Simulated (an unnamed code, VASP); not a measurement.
Two plane-wave programs on Mg2As

```
As Mg
1.0
    -1.91726    2.80461    5.95472
     1.91726   -2.80461    5.95472
     1.91726    2.80461   -5.95472
As Mg
2 4
Direct
  0.35595 0.84169 0.50122
  0.65076 0.15454 0.50984
  0.19069 0.18498 0.98015
  0.25631 0.50804 0.75949
  0.74284 0.48244 0.22237
  0.80245 0.80747 0.00929
```

Change from the starting cell: atoms moved at random, drawn with an rms of 0.05 Å.

Alike in both runs: task single point; functional PBE; k mesh 8 × 8 × 8; occupations fermi-dirac, width 0.05 eV; no spin polarisation.

|  | VASP | unnamed code |
| --- | --- | --- |
| version | VASP 6.6.1 | unnamed code |
| potentials or method | VASP PAW PBE potentials, release 64 (As, Mg) | unnamed-code PAW |
| plane-wave cutoff (eV) | 520 | 420 |
| valence electrons in the cell | 18 | 70 |

The unnamed code gave:

| Quantity | Value |
| --- | --- |
| gap on the k mesh at the Fermi level (eV) | none |
| pressure (GPa) | 0.3 |
| traceless stress, the component that is largest in VASP (GPa) | -0.68 |
| rms of the force components (eV/Å) | 0.221 |

**Question.** What did VASP give for the same quantities?

**Answer.** gap on the k mesh at the Fermi level (eV): none; pressure (GPa): 0.2; traceless stress, the component that is largest in VASP (GPa): -0.68; rms of the force components (eV/Å): 0.224.

Atom by atom the forces differ by 0.005 eV/Å (rms over components). A gap of «none» marks a metal or a gap that the smearing closes. The functional is the same, so the differences come from potentials, cutoffs and numerics. VASP's potentials hold 18 valence electrons a cell and the unnamed code's 70, so a difference there can come from the potentials and not from the codes.

Run times:

|  | VASP | unnamed code |
| --- | --- | --- |
| wall time | not given | 130 s |
| run on | 1 core | 2 threads |
| processor | Intel Xeon Platinum 8488C (Sapphire Rapids) | Intel Xeon at 2.5 GHz (Skylake/Cascade Lake) |
| launch command | `mpirun -np 1 vasp_std > vasp.out` | `dft run input.yaml --threads 2 --pin off --max-ram 5120MiB --backend cpu --events-out ev --progress --plain --runs-dir out` |

Each time is that of a single run on a host shared with other jobs, which can slow it. A time includes anything else that the run computed. The unnamed code was a development build. These times show the scale of the cost.
